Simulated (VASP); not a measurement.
# MgS (Fm-3m) in VASP: single point with PBEsol

Aim: the single point of MgS with PBEsol.

All numbers are computed with VASP 6.6.1; they aren't measurements. Logs are shortened: lines on timing, memory, paths and dates and some standing lists are left out, and cuts for length are marked.

**1. The cell of the first run**

It takes space group Fm-3m (No. 225, cubic). Conventional cell: a = 5.131 Å, b = 5.131 Å, c = 5.131 Å, α = 90.00°, β = 90.00°, γ = 90.00°. Within 3.4 Å of Mg (site symmetry m-3m) lie 6 S at 2.57 Å. S (site symmetry m-3m) has 6 Mg at 2.57 Å within 3.4 Å.

**2. Single point, PBEsol (strained cell)**

Input file INCAR:

```
SYSTEM = MgS
PREC = Accurate
ENCUT = 600
EDIFF = 1E-6
ISMEAR = 0
SIGMA = 0.02
LREAL = .FALSE.
LASPH = .TRUE.
NELM = 120
ALGO = Normal
ISIF = 2
LWAVE = .FALSE.
LCHARG = .TRUE.
GGA = PS
LELF = .TRUE.
LVHAR = .TRUE.
NBANDS = 11
GGA_COMPAT = .FALSE.
```

Input file KPOINTS:

```
Automatic mesh
0
G
  6 6 6
  0 0 0
```

Input file POSCAR:

```
MgS
1.0
    0.0000000000      2.5652979388      2.5652979388
    2.5652979388      0.0000000000      2.5652979388
    2.5652979388      2.5652979388      0.0000000000
Mg S
1 1
Direct
    0.0000000000      0.0000000000      0.0000000000
    0.5000000000      0.5000000000      0.5000000000
```

Potentials or basis: VASP PAW PBE potentials, release 64 (Mg, S).

Run with:

```
$ cat potpaw_PBE.64/Mg/POTCAR potpaw_PBE.64/S/POTCAR > POTCAR
$ mpirun -np 1 vasp_std > vasp.out
```

OUTCAR:

```text
SYSTEM = MgS
   PREC = Accurate
   ENCUT = 600
   EDIFF = 1E-6
   ISMEAR = 0
   LREAL = .FALSE.
   LASPH = .TRUE.
   NELM = 120
   ISIF = 2
   GGA = PS

 ion  position               nearest neighbor table
   1  0.000  0.000  0.000-   2 2.57   2 2.57   2 2.57   2 2.57   2 2.57   2 2.57
   2  0.500  0.500  0.500-   1 2.57   1 2.57   1 2.57   1 2.57   1 2.57   1 2.57

  LATTYP: Found a face centered cubic cell.
 ALAT       =     5.1305958776

  Lattice vectors:

 A1 = (   0.0000000000,   2.5652979388,   2.5652979388)
 A2 = (   2.5652979388,   0.0000000000,   2.5652979388)
 A3 = (   2.5652979388,   2.5652979388,   0.0000000000)

Analysis of symmetry for initial positions (statically):
=====================================================================
 Subroutine PRICEL returns:
 Original cell was already a primitive cell.

 Routine SETGRP: Setting up the symmetry group for a
 face centered cubic supercell.

 Subroutine GETGRP returns: Found 48 space group operations
 (whereof 48 operations were pure point group operations)
 out of a pool of 48 trial point group operations.

The static configuration has the point symmetry O_h .

Analysis of symmetry for dynamics (positions and initial velocities):
=====================================================================
 Subroutine PRICEL returns:
 Original cell was already a primitive cell.

 Routine SETGRP: Setting up the symmetry group for a
 face centered cubic supercell.

 Subroutine GETGRP returns: Found 48 space group operations
 (whereof 48 operations were pure point group operations)
 out of a pool of 48 trial point group operations.

The dynamic configuration has the point symmetry O_h .

 Subroutine INISYM returns: Found 48 space group operations
 (whereof 48 operations are pure point group operations),
 and found     1 'primitive' translations

----------------------------------------------------------------------------------------

                                     Primitive cell

  volume of cell :      33.7632

  direct lattice vectors                    reciprocal lattice vectors
     0.000000000  2.565297939  2.565297939    -0.194909134  0.194909134  0.194909134
     2.565297939  0.000000000  2.565297939     0.194909134 -0.194909134  0.194909134
     2.565297939  2.565297939  0.000000000     0.194909134  0.194909134 -0.194909134

  length of vectors
     3.627879137  3.627879137  3.627879137     0.337592523  0.337592523  0.337592523

  position of ions in fractional coordinates (direct lattice)
     0.000000000  0.000000000  0.000000000
     0.500000000  0.500000000  0.500000000
[... 78 lines left out ...]
   PSTRESS=    0.0 pullay stress
   NELECT =       8.0000    total number of electrons
   NUPDOWN=      -1.0000    fix difference up-down
   EMIN   =  10.00;   EMAX   =-10.00  energy-range for DOS
   EFERMI =   0.00;   METHOD = LEGACY
   ISMEAR =     0;   SIGMA  =   0.02  broadening in eV -4-tet -1-fermi 0-gaus
   EFERMI_NEDOS =   21; number of points for ismear=-14 and -15
   IALGO  =     38    algorithm
   IMIX   =      4    mixing-type and parameters
     AMIX     =   0.40;   BMIX     =  1.00
     AMIX_MAG =   1.60;   BMIX_MAG =  1.00
  volume/ion in A,a.u.               =      16.88       113.92
  Fermi-wavevector in a.u.,A,eV,Ry     =   1.013033  1.914355 13.962792  1.026236
  Thomas-Fermi vector in A             =   2.146178
   LORBIT       =      0    0 simple, 1 ext, 2 COOP (PROOUT), +10 PAW based schemes
   GGA     = PS    functional components
   LHFCALC =     F    Hartree Fock is set to
   AEXX    =    0.0000 exact exchange contribution
   IVDW    =     0    specifies the selected vdW correction
   LEPSILON=     F    determine dielectric tensor
   LRPA    =     F    only Hartree local field effects (RPA)
 non-spin polarized calculation
 Gauss-broadening in eV      SIGMA  =   0.02
  energy-cutoff  :      600.00
  volume of cell :       33.76
 maximum number of plane-waves:      1158
 NGX is ok and might be reduce to    30

 number of electron       8.0000001 magnetization

 Free energy of the ion-electron system (eV)
  ---------------------------------------------------
  ext. energy  EPLUGINS =         0.00000000
  ---------------------------------------------------
  free energy    TOTEN  =        -9.06557712 eV

  energy without entropy =       -9.06557712  energy(sigma->0) =       -9.06557712

 E-fermi :   4.2200     XC(G=0): -10.0118

 val. band max:        4.0639827909   @ k =   0.0000   0.0000   0.0000
 cond. band min:       6.8521144652   @ k =   0.5000   0.5000   0.0000
 fundamental gap:      2.7881316743
 Fermi energy:         4.2199874992

 k-point     1 :       0.0000    0.0000    0.0000
  band No.  band energies     occupation
      1      -8.8690      2.00000
      2       4.0640      2.00000
      3       4.0640      2.00000
      4       4.0640      2.00000
      5       7.9944      0.00000
      6      11.8859      0.00000
      7      11.8859      0.00000
      8      11.8859      0.00000
      9      14.4178      0.00000
     10      14.4178      0.00000
     11      16.4558      0.00000
[... 197 lines left out ...]
 k-point    16 :      -0.3333    0.5000    0.1667
  band No.  band energies     occupation
      1      -6.9789      2.00000
      2       0.0397      2.00000
      3       1.2815      2.00000
      4       1.6999      2.00000
      5       8.5509      0.00000
      6      10.1275      0.00000
      7      13.3440      0.00000
      8      13.9374      0.00000
      9      18.1828      0.00000
     10      19.3704      0.00000
     11      19.8237      0.00000

------------------------ aborting loop because EDIFF is reached ----------------------------------------

  FORCE on cell =-STRESS in cart. coord.  units (eV):
  Direction    XX          YY          ZZ          XY          YZ          ZX
  --------------------------------------------------------------------------------------
  -------------------------------------------------------------------------------------
  Total        0.4950637      0.4950637      0.4950637     -0.0000000      0.0000000     -0.0000000
  in kB       23.4924445     23.4924445     23.4924445     -0.0000000      0.0000000     -0.0000000
  external PRESSURE =      23.4924445 kB  Pullay stress =       0.0000000 kB

 VOLUME and BASIS-vectors are now :
 -----------------------------------------------------------------------------
  energy-cutoff  :      600.00
  volume of cell :       33.76
      direct lattice vectors                 reciprocal lattice vectors
     0.000000000  2.565297939  2.565297939    -0.194909134  0.194909134  0.194909134
     2.565297939  0.000000000  2.565297939     0.194909134 -0.194909134  0.194909134
     2.565297939  2.565297939  0.000000000     0.194909134  0.194909134 -0.194909134

 POSITION                                       TOTAL-FORCE (eV/Angst)
 -----------------------------------------------------------------------------------
      0.00000      0.00000      0.00000        -0.000000      0.000000     -0.000000
      2.56530      2.56530      2.56530         0.000000     -0.000000      0.000000
 -----------------------------------------------------------------------------------
    total drift:                               -0.000000     -0.000000      0.000000

  FREE ENERGIE OF THE ION-ELECTRON SYSTEM (eV)
  ---------------------------------------------------
  free  energy   TOTEN  =        -9.0655771188 eV

  energy  without entropy=       -9.0655771188  energy(sigma->0) =       -9.06557712
```

OSZICAR:

```text
N       E                     dE             d eps       ncg     rms          rms(c)
DAV:   1     0.250249118533E+02    0.25025E+02   -0.41568E+03   352   0.688E+02
DAV:   2    -0.777576697586E+01   -0.32801E+02   -0.31071E+02   460   0.110E+02
DAV:   3    -0.941536395760E+01   -0.16396E+01   -0.16365E+01   456   0.252E+01
DAV:   4    -0.942501805180E+01   -0.96541E-02   -0.96535E-02   420   0.225E+00
DAV:   5    -0.942510127556E+01   -0.83224E-04   -0.83223E-04   451   0.209E-01    0.429E+00
DAV:   6    -0.910911486994E+01    0.31599E+00   -0.64400E-01   391   0.318E+00    0.326E+00
DAV:   7    -0.906809985802E+01    0.41015E-01   -0.18295E-01   418   0.183E+00    0.198E+00
DAV:   8    -0.906576363464E+01    0.23362E-02   -0.93635E-03   388   0.562E-01    0.737E-01
DAV:   9    -0.906558427476E+01    0.17936E-03   -0.41424E-04   415   0.116E-01    0.317E-01
DAV:  10    -0.906557886264E+01    0.54121E-05   -0.15959E-04   396   0.560E-02    0.340E-02
DAV:  11    -0.906557733633E+01    0.15263E-05   -0.49236E-06   406   0.112E-02    0.170E-02
DAV:  12    -0.906557711884E+01    0.21749E-06   -0.50097E-07   218   0.400E-03
   1 F= -.90655771E+01 E0= -.90655771E+01  d E =-.590222E-30
```

stdout:

```text
POSCAR found type information on POSCAR MgS
 POSCAR found :  2 types and       2 ions
 scaLAPACK will be used
 -----------------------------------------------------------------------------
|                                                                             |
|                                                                             |
|     You enforced a specific xc type in the INCAR file but a different       |
|     I HOPE YOU KNOW WHAT YOU ARE DOING!                                     |
|                                                                             |
 -----------------------------------------------------------------------------

 LDA part: xc-table for (Slater+PW92), standard interpolation
 POSCAR, INCAR and KPOINTS ok, starting setup
 FFT: planning ... GRIDC
 FFT: planning ... GRID_SOFT
 FFT: planning ... GRID
 WAVECAR not read
 entering main loop
```

Wall time 12 s (1 thread of Intel Xeon 8481C, shared host); peak memory 0.17 GiB.

Results:

```
Free energy            : -9.0656 eV
Pressure               : 2.3 GPa
Band gap on the k mesh : 2.79 eV (least direct gap 3.93 eV)
```

Caveat: the cell differs from its parent crystal (strained cell); the PAW data sets were made with another functional, which shifts forces and pressure a little. A k mesh can miss the band edges.
